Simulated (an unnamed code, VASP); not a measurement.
# Bi2Te: VASP beside the unnamed code

```
Bi Te
1.0
     6.47827    0.00000    0.00000
     0.00000    6.47827    0.00000
     0.00000    0.00000    5.78428
Bi Te
4 2
Cartesian
  1.4906 1.4906 2.8921
  4.9877 4.9877 2.8921
  1.7486 4.7297 2.8921
  4.7297 1.7486 2.8921
  0.0000 3.2391 5.1369
  3.2391 0.0000 0.6474
```

Alike in both runs: functional PBE; k mesh 6 × 6 × 8; occupations gaussian, width 0.1 eV; no spin polarisation.

The unnamed code relaxed the structure, and its values are those at the end. VASP's run is a single point on that final structure, the one shown.

```csv
,VASP,unnamed code
version,VASP 6.6.1,unnamed code
potentials or method,"VASP PAW PBE potentials, release 64 (Bi_d, Te)","scalar-relativistic, plane waves, PAW"
plane-wave cutoff (eV),520,420
valence electrons in the cell,72,92
```

```tsv
	VASP	unnamed code	unnamed code less VASP
gap on the k mesh at the Fermi level (eV)	none	none	-
pressure (GPa)	0.0	0.0	+0.04
```

A gap of «none» marks a metal or a gap that the smearing closes. VASP's potentials hold 72 valence electrons a cell and the unnamed code's 92, so a difference there can come from the potentials and not from the codes.

Spin-orbit coupling is off throughout.

How long it took:

- unnamed code: 11 min of wall time on 1 thread of an Arm Neoverse V1, started by `dft run input.yaml --threads 1 --pin off --max-ram 2560MiB --backend cpu --events-out ev --progress --plain --runs-dir out`.

Each run was timed once on a host shared with other jobs, which can slow it. The unnamed code's time covers its whole relaxation, of 8 steps. The unnamed code was a development build.
